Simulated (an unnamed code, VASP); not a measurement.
## One calculation of MnH4, two programs

```xyz
5
Lattice="3.6868 0.0000 0.0000 0.0000 3.6868 0.0000 0.0000 0.0000 3.4710" Properties=species:S:1:pos:R:3 pbc="T T T"
Mn    1.8434    1.8434    0.0000
H     0.6225    1.8434    0.0000
H     3.0642    1.8434    0.0000
H     1.8434    0.6225    0.0000
H     1.8434    3.0642    0.0000
```

Alike in both runs: task relaxation of cell and atoms; functional PBE; k mesh 6 × 6 × 6; occupations gaussian, width 0.1 eV; collinear spin.

|  | VASP | unnamed code |
| --- | --- | --- |
| version | VASP 6.6.1 | unnamed code |
| potentials or method | VASP PAW PBE potentials, release 64 (Mn_pv, H), cutoff 600 eV | scalar-relativistic, plane waves, PAW |
| valence electrons in the cell | 17 | 19 |

|  | VASP | unnamed code | unnamed code less VASP |
| --- | --- | --- | --- |
| gap on the k mesh at the Fermi level, each at its own relaxed structure (eV) | none | none | - |
| net moment per atom (μB) | 0.82 | 0.82 | +0.001 |
| size of the moment on the site where the two differ most (μB) | 3.60 | 3.05 | -0.552 |
| relaxed volume (Å³/atom) | 11.90 | 12.05 | +0.148 |
| relaxed cell length with the largest relative difference (Å) | 4.674 | 4.721 | +0.0473 |

Site moments also hang on the region over which each program counts them. A gap of «none» marks a metal or a gap that the smearing closes. VASP's potentials hold 17 valence electrons a cell and the unnamed code's 19, so a difference there can come from the potentials and not from the codes. The unnamed code's warnings: cell relax basis refresh.

Noted on VASP's run: the volume moved by over 15 %.

How long it took:

|  | VASP | unnamed code |
| --- | --- | --- |
| wall time | not given | 64 s |
| run on | 1 core | 1 thread |
| processor | Intel Xeon 6975P-C (Granite Rapids) | Arm Neoverse V2 |
| launch command | `mpirun -np 1 vasp_std > vasp.out` | `dft run input.yaml --threads 1 --pin off --max-ram 2560MiB --backend cpu --events-out ev --progress --plain --runs-dir out` |

Each time is that of a single run on a host shared with other jobs, which can slow it. The unnamed code's time covers its whole relaxation, of 15 steps. The unnamed code was a development build. These times show the scale of the cost.
